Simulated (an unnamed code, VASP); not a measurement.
## Ni: VASP beside the unnamed code

Contents of INCAR:

```
SYSTEM = Ni
PREC = Accurate
ENCUT = 520
EDIFF = 1E-6
ISMEAR = 0
SIGMA = 0.1
LREAL = .False.
LASPH = .True.
NELM = 150
ALGO = Normal
ISIF = 2
LWAVE = .False.
LCHARG = .True.
ISPIN = 2
MAGMOM = 0.75
LORBIT = 11
LMAXMIX = 4
GGA = PE
LELF = .True.
LVHAR = .True.
NBANDS = 15
```

File KPOINTS:

```
regular mesh
0
Gamma
  20 20 20
  0 0 0
```

File POSCAR:

```
Ni
1.0
    0.0000000000      1.6858494892      1.6858494892
    1.6858494892      0.0000000000      1.6858494892
    1.6858494892      1.6858494892      0.0000000000
Ni
1
Direct
    0.0000000000      0.0000000000      0.0000000000
```

Input for the unnamed code:

```yaml
crystal:
  lattice:
    - [0.0, 1.6858494892, 1.6858494892]
    - [1.6858494892, 0.0, 1.6858494892]
    - [1.6858494892, 1.6858494892, 0.0]
  atoms:
    - { symbol: Ni, position: [0.0, 0.0, 0.0], spin: 0.75 }
basis:
  ecutwfc: 420
kpoints:
  mp_grid: { grid: [20, 20, 20] }
hamiltonian:
  xc: pbe
scf:
  occupations: { method: gaussian, width: 0.1 }
output:
  forces: true
  stress: true
  eigenvalues: true
  populations: true
magnetization:
  spin_polarized: true
```

Alike in both runs: task single point; functional PBE; k mesh 20 × 20 × 20; occupations gaussian, width 0.1 eV; collinear spin.

```csv
,VASP,unnamed code
version,VASP 6.6.1,unnamed code
potentials or method,"VASP PAW PBE potentials, release 64 (Ni)","scalar-relativistic, plane waves, PAW"
plane-wave cutoff (eV),520,420
valence electrons in the cell,10,18
```

|  | VASP | unnamed code | unnamed code less VASP |
| --- | --- | --- | --- |
| gap on the k mesh at the Fermi level (eV) | none | none | - |
| net moment per atom (μB) | 0.61 | 0.62 | +0.008 |
| size of the moment on the site where the two differ most (μB) | 0.61 | 0.65 | +0.041 |

Site moments also hang on the region over which each program counts them. A gap of «none» marks a metal or a gap that the smearing closes. VASP's potentials hold 10 valence electrons a cell and the unnamed code's 18, so a difference there can come from the potentials and not from the codes.

Time and hardware:

|  | VASP | unnamed code |
| --- | --- | --- |
| wall time | not given | 7.3 s |
| run on | 1 core | 1 thread |
| processor | AMD EPYC 7R13 (Zen 3) | Intel Xeon Platinum 8375C (Ice Lake) |
| launch command | `mpirun -np 1 vasp_std > vasp.out` | `dft run input.yaml --threads 1 --pin off --max-ram 2560MiB --backend cpu --events-out ev --progress --plain --runs-dir out` |

Each time is that of a single run on a shared host, so it is rough. A run may also have computed things that aren't shown. The unnamed code was a development build.
